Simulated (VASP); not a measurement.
# ZnCd2SeS2 (P-3m1) in VASP: notebook

ZnCd2SeS2 is run at these levels: PBE; tasks: single point, relaxation of cell and atoms.

Program: VASP 6.6.1. These are calculated values, not measurements. Logs are shortened: lines on timing, memory, paths and dates and some standing lists are left out, and cuts for length are marked.

## 1. The cell of the first run

Symmetry: P-3m1, No. 164, trigonal system. The conventional cell has a = 3.910 Å, b = 3.910 Å, c = 9.303 Å, α = 90.00°, β = 90.00°, γ = 120.00°. Zn (site symmetry -3m) has 6 S at 2.63 Å within 3.5 Å. Cd (site symmetry 3m) has 3 S at 2.77 Å and 3 Se at 2.82 Å and 3 Zn at 3.72 Å and 9 Cd at 3.91 to 4.07 Å within 4.1 Å. Within 3.7 Å of Se (site symmetry -3m) lie 6 Cd at 2.82 Å. S (site symmetry 3m) has 3 Zn at 2.63 Å and 3 Cd at 2.77 Å and 3 S at 3.52 Å within 3.6 Å.

The cell was generated, and may not be a known phase.

## 2. Single point, PBE

INCAR reads:

```
SYSTEM = ZnCd2SeS2
  PREC = Accurate
  ENCUT = 500
  EDIFF = 1E-6
  ISMEAR = 0
  SIGMA = 0.15
  LREAL = .False.
  LASPH = .True.
  NELM = 120
  ALGO = Normal
  ISIF = 2
  LWAVE = .False.
  LCHARG = .False.
  GGA = PE
  NBANDS = 36
  GGA_COMPAT = .False.
```

KPOINTS reads:

```
Automatic mesh
0
Gamma
  3 3 2
  0 0 0
```

POSCAR reads:

```
ZnCd2SeS2
1.0
    3.9104388646      0.0000000000      0.0000000000
   -1.9552194323      3.3865393967      0.0000000000
    0.0000000000      0.0000000000      9.3029438650
Zn Cd Se S
1 2 1 2
Direct
    0.0000000000      0.0000000000      0.5000000000
    0.3333333333      0.6666666667      0.1821903930
    0.6666666667      0.3333333333      0.8178096070
    0.0000000000      0.0000000000      0.0000000000
    0.3333333333      0.6666666667      0.6449438341
    0.6666666667      0.3333333333      0.3550561659
```

Potentials or basis: VASP PAW PBE potentials, release 64 (Zn, Cd, Se, S).

Command:

```sh
cat potpaw_PBE.64/Zn/POTCAR potpaw_PBE.64/Cd/POTCAR potpaw_PBE.64/Se/POTCAR potpaw_PBE.64/S/POTCAR > POTCAR
mpirun -np 1 vasp_std > vasp.out
```

OUTCAR:

```text
SYSTEM = ZnCd2SeS2
   PREC = Accurate
   ENCUT = 500
   EDIFF = 1E-6
   ISMEAR = 0
   LREAL = .False.
   LASPH = .True.
   NELM = 120
   ISIF = 2
   GGA = PE

 ion  position               nearest neighbor table
   1  0.000  0.000  0.500-   5 2.63   6 2.63   6 2.63   5 2.63   6 2.63   5 2.63
   2  0.333  0.667  0.182-   6 2.77   6 2.77   6 2.77   4 2.82   4 2.82   4 2.82
   3  0.667  0.333  0.818-   5 2.77   5 2.77   5 2.77   4 2.82   4 2.82   4 2.82
   4  0.000  0.000  0.000-   2 2.82   3 2.82   3 2.82   2 2.82   3 2.82   2 2.82
   5  0.333  0.667  0.645-   1 2.63   1 2.63   1 2.63   3 2.77   3 2.77   3 2.77
   6  0.667  0.333  0.355-   1 2.63   1 2.63   1 2.63   2 2.77   2 2.77   2 2.77

  LATTYP: Found a hexagonal cell.
 ALAT       =     3.9104388646
 C/A-ratio  =     2.3790025077

  Lattice vectors:

 A1 = (   3.9104388646,   0.0000000000,   0.0000000000)
 A2 = (  -1.9552194323,   3.3865393967,   0.0000000000)
 A3 = (   0.0000000000,   0.0000000000,   9.3029438650)

Analysis of symmetry for initial positions (statically):
=====================================================================
 Subroutine PRICEL returns:
 Original cell was already a primitive cell.

 Routine SETGRP: Setting up the symmetry group for a
 hexagonal supercell.

 Subroutine GETGRP returns: Found 12 space group operations
 (whereof 12 operations were pure point group operations)
 out of a pool of 24 trial point group operations.

The static configuration has the point symmetry D_3d.

Analysis of symmetry for dynamics (positions and initial velocities):
=====================================================================
 Subroutine PRICEL returns:
 Original cell was already a primitive cell.

 Routine SETGRP: Setting up the symmetry group for a
 hexagonal supercell.

 Subroutine GETGRP returns: Found 12 space group operations
 (whereof 12 operations were pure point group operations)
 out of a pool of 24 trial point group operations.

The dynamic configuration has the point symmetry D_3d.

 Subroutine INISYM returns: Found 12 space group operations
 (whereof 12 operations are pure point group operations),
 and found     1 'primitive' translations

----------------------------------------------------------------------------------------

                                     Primitive cell

  volume of cell :     123.1975

  direct lattice vectors                    reciprocal lattice vectors
     3.910438865  0.000000000  0.000000000     0.255725773  0.147643344  0.000000000
    -1.955219432  3.386539397  0.000000000     0.000000000  0.295286687  0.000000000
     0.000000000  0.000000000  9.302943865     0.000000000  0.000000000  0.107492855

  length of vectors
     3.910438865  3.910438865  9.302943865     0.295286687  0.295286687  0.107492855

  position of ions in fractional coordinates (direct lattice)
     0.000000000  0.000000000  0.500000000
     0.333333333  0.666666667  0.182190393
     0.666666667  0.333333333  0.817809607
     0.000000000  0.000000000  0.000000000
     0.333333333  0.666666667  0.644943834
     0.666666667  0.333333333  0.355056166

  ion indices of the primitive-cell ions
   primitive index   ion index
                 1           1
                 2           2
                 3           3
                 4           4
                 5           5
                 6           6

----------------------------------------------------------------------------------------

 KPOINTS: Automatic mesh

Automatic generation of k-mesh.
 Grid dimensions read from file:
 generate k-points for:    3    3    2

 Generating k-lattice:

  Cartesian coordinates                     Fractional coordinates (reciprocal lattice)
     0.085241924  0.049214448  0.000000000     0.333333333  0.000000000  0.000000000
     0.000000000  0.098428896  0.000000000     0.000000000  0.333333333  0.000000000
     0.000000000  0.000000000  0.053746428     0.000000000  0.000000000  0.500000000

  Length of vectors
     0.098428896  0.098428896  0.053746428

  Shift w.r.t. Gamma in fractional coordinates (k-lattice)
     0.000000000  0.000000000  0.000000000

 Subroutine IBZKPT returns following result:
 ===========================================

 Found      6 irreducible k-points:

 Following reciprocal coordinates:
            Coordinates               Weight
  0.000000  0.000000  0.000000      1.000000
  0.333333 -0.000000  0.000000      6.000000
  0.333333  0.333333  0.000000      2.000000
  0.000000  0.000000  0.500000      1.000000
  0.333333 -0.000000  0.500000      6.000000
  0.333333  0.333333  0.500000      2.000000
   k-points           NKPTS =      6   k-points in BZ     NKDIM =      6   number of bands    NBANDS=     36
   number of dos      NEDOS =    301   number of ions     NIONS =      6
   total plane-waves  NPLWV =  63000
   dimension x,y,z NGX =    30 NGY =   30 NGZ =   70
   dimension x,y,z NGXF=    60 NGYF=   60 NGZF=  140
   ions per type =               1   2   1   2
   NGX,Y,Z   is equivalent  to a cutoff of  12.75, 12.75, 12.51 a.u.
   NGXF,Y,Z  is equivalent  to a cutoff of  25.51, 25.51, 25.02 a.u.
 SYSTEM =  ZnCd2SeS2
   PREC   = accura    normal or accurate (medium, high low for compatibility)
   ISTART =      0    job   : 0-new  1-cont  2-samecut
   ICHARG =      2    charge: 1-file 2-atom 10-const
   ISPIN  =      1    spin polarized calculation?
   LNONCOLLINEAR =      F non collinear calculations
   LSORBIT =      F    spin-orbit coupling
   LASPH  =      T    aspherical Exc in radial PAW
   ENCUT  =  500.0 eV  36.75 Ry    6.06 a.u.   7.13  7.13 16.96*2*pi/ulx,y,z
   NELM   =    120;   NELMIN=  2; NELMDL= -5     # of ELM steps
   EDIFF  = 0.1E-05   stopping-criterion for ELM
   LREAL  =      F    real-space projection
   EDIFFG = 0.1E-04   stopping-criterion for IOM
   NSW    =      0    number of steps for IOM
   IBRION =     -1    ionic relax: 0-MD 1-quasi-New 2-CG
   NFREE  =      0    steps in history (QN), initial steepest desc. (CG)
   ISIF   =      2    stress and relaxation
   ISYM   =      2    0-nonsym 1-usesym 2-fastsym
   POTIM  = 0.5000    time-step for ionic-motion
   TEBEG  =    0.0;   TEEND  =   0.0 temperature during run
   PSTRESS=    0.0 pullay stress
   NELECT =      54.0000    total number of electrons
   NUPDOWN=      -1.0000    fix difference up-down
   EMIN   =  10.00;   EMAX   =-10.00  energy-range for DOS
   EFERMI =   0.00;   METHOD = LEGACY
   ISMEAR =     0;   SIGMA  =   0.15  broadening in eV -4-tet -1-fermi 0-gaus
   EFERMI_NEDOS =   21; number of points for ismear=-14 and -15
   IALGO  =     38    algorithm
   IMIX   =      4    mixing-type and parameters
     AMIX     =   0.40;   BMIX     =  1.00
     AMIX_MAG =   1.60;   BMIX_MAG =  1.00
  volume/ion in A,a.u.               =      20.53       138.56
  Fermi-wavevector in a.u.,A,eV,Ry     =   1.243575  2.350016 21.041130  1.546479
  Thomas-Fermi vector in A             =   2.377880
   LORBIT       =      0    0 simple, 1 ext, 2 COOP (PROOUT), +10 PAW based schemes
   GGA     = PE    functional components
   LHFCALC =     F    Hartree Fock is set to
   AEXX    =    0.0000 exact exchange contribution
   IVDW    =     0    specifies the selected vdW correction
   LEPSILON=     F    determine dielectric tensor
   LRPA    =     F    only Hartree local field effects (RPA)
 non-spin polarized calculation
 Gauss-broadening in eV      SIGMA  =   0.15
  energy-cutoff  :      500.00
  volume of cell :      123.20
 maximum number of plane-waves:      3150
 NGX is ok and might be reduce to    30
   NGX = 15   NGY = 15   NGZ = 33

 number of electron      53.9999997 magnetization

 Free energy of the ion-electron system (eV)
  ---------------------------------------------------
  ext. energy  EPLUGINS =         0.00000000
  ---------------------------------------------------
  free energy    TOTEN  =       -16.56344195 eV

  energy without entropy =      -16.56112870  energy(sigma->0) =      -16.56228533

 E-fermi :   3.2646     XC(G=0): -10.2869

 val. band max:        3.0308961713   @ k =   0.0000   0.0000   0.5000
 cond. band min:       3.4492289740   @ k =   0.0000   0.0000   0.0000
 fundamental gap:      0.4183328028
 Fermi energy:         3.2646161039

 k-point     1 :       0.0000    0.0000    0.0000
  band No.  band energies     occupation
      1     -10.1531      2.00000
      2      -9.4381      2.00000
      3      -9.0744      2.00000
      4      -5.2127      2.00000
      5      -5.2127      2.00000
      6      -5.1263      2.00000
[... 28 lines left out ...]
     35       9.3479      0.00000
     36       9.3479      0.00000

 k-point     2 :       0.3333   -0.0000    0.0000
  band No.  band energies     occupation
      1      -9.4404      2.00000
      2      -9.1863      2.00000
      3      -8.8761      2.00000
      4      -5.1963      2.00000
      5      -5.1839      2.00000
      6      -5.1090      2.00000
[... 28 lines left out ...]
     35      10.0000      0.00000
     36      10.2108      0.00000

 k-point     3 :       0.3333    0.3333    0.0000
  band No.  band energies     occupation
      1      -9.0218      2.00000
      2      -8.9068      2.00000
      3      -8.9068      2.00000
      4      -5.1971      2.00000
      5      -5.0824      2.00000
      6      -5.0824      2.00000
[... 28 lines left out ...]
     35      10.6647      0.00000
     36      10.6647      0.00000

 k-point     4 :       0.0000    0.0000    0.5000
  band No.  band energies     occupation
      1      -9.9859      2.00000
      2      -9.8095      2.00000
      3      -8.8394      2.00000
      4      -5.2193      2.00000
      5      -5.2193      2.00000
      6      -5.1818      2.00000
[... 28 lines left out ...]
     35      10.8159      0.00000
     36      10.8377      0.00000

 k-point     5 :       0.3333   -0.0000    0.5000
  band No.  band energies     occupation
      1      -9.3938      2.00000
      2      -9.2540      2.00000
      3      -8.8579      2.00000
      4      -5.1825      2.00000
      5      -5.1746      2.00000
      6      -5.1227      2.00000
[... 28 lines left out ...]
     35       9.6832      0.00000
     36      10.6810      0.00000

 k-point     6 :       0.3333    0.3333    0.5000
  band No.  band energies     occupation
      1      -9.0218      2.00000
      2      -8.9067      2.00000
      3      -8.9067      2.00000
      4      -5.2159      2.00000
      5      -5.0672      2.00000
      6      -5.0672      2.00000
[... 28 lines left out ...]
     35      10.3605      0.00000
     36      10.6624      0.00000

------------------------ aborting loop because EDIFF is reached ----------------------------------------

  FORCE on cell =-STRESS in cart. coord.  units (eV):
  Direction    XX          YY          ZZ          XY          YZ          ZX
  --------------------------------------------------------------------------------------
  -------------------------------------------------------------------------------------
  Total       -0.1126630     -0.1126630      0.5523135      0.0000000      0.0000000      0.0000000
  in kB       -1.4651764     -1.4651764      7.1828078      0.0000000      0.0000000      0.0000000
  external PRESSURE =       1.4174850 kB  Pullay stress =       0.0000000 kB

 VOLUME and BASIS-vectors are now :
 -----------------------------------------------------------------------------
  energy-cutoff  :      500.00
  volume of cell :      123.20
      direct lattice vectors                 reciprocal lattice vectors
     3.910438865  0.000000000  0.000000000     0.255725773  0.147643344  0.000000000
    -1.955219432  3.386539397  0.000000000     0.000000000  0.295286687  0.000000000
     0.000000000  0.000000000  9.302943865     0.000000000  0.000000000  0.107492855

 POSITION                                       TOTAL-FORCE (eV/Angst)
 -----------------------------------------------------------------------------------
      0.00000      0.00000      4.65147        -0.000000      0.000000      0.000000
     -0.00000      2.25769      1.69491         0.000000      0.000000      0.005560
      1.95522      1.12885      7.60804        -0.000000     -0.000000     -0.005560
      0.00000      0.00000      0.00000        -0.000000      0.000000      0.000000
     -0.00000      2.25769      5.99988        -0.000000      0.000000     -0.044134
      1.95522      1.12885      3.30307         0.000000     -0.000000      0.044134
 -----------------------------------------------------------------------------------
    total drift:                                0.000000      0.000000      0.000000

  FREE ENERGIE OF THE ION-ELECTRON SYSTEM (eV)
  ---------------------------------------------------
  free  energy   TOTEN  =       -16.5634419532 eV

  energy  without entropy=      -16.5611286988  energy(sigma->0) =      -16.56228533
```

Wall time 76 s (1 thread of AMD EPYC 7R13, shared host); peak memory 0.25 GiB.

Results:

- Free energy: -16.5634 eV
- Pressure: 0.1 GPa
- Largest force: 0.044 eV/Å
- Band gap on the k mesh: 0.42 eV (least direct gap 0.45 eV)

Forces on the atoms (eV/Å):
```
Zn   0.000  0.000  0.000
Cd   0.000  0.000  0.006
Cd   0.000  0.000 -0.006
Se   0.000  0.000  0.000
S    0.000  0.000 -0.044
S    0.000  0.000  0.044
```

Caveat: the k points lie up to 0.62 Å⁻¹ apart; semilocal functionals underestimate gaps, and a narrow one can read as zero. A k mesh can miss the band edges.

[end of part 1 of 2]

The gap in the log of VASP goes by the Fermi energy; the results here count the filled bands.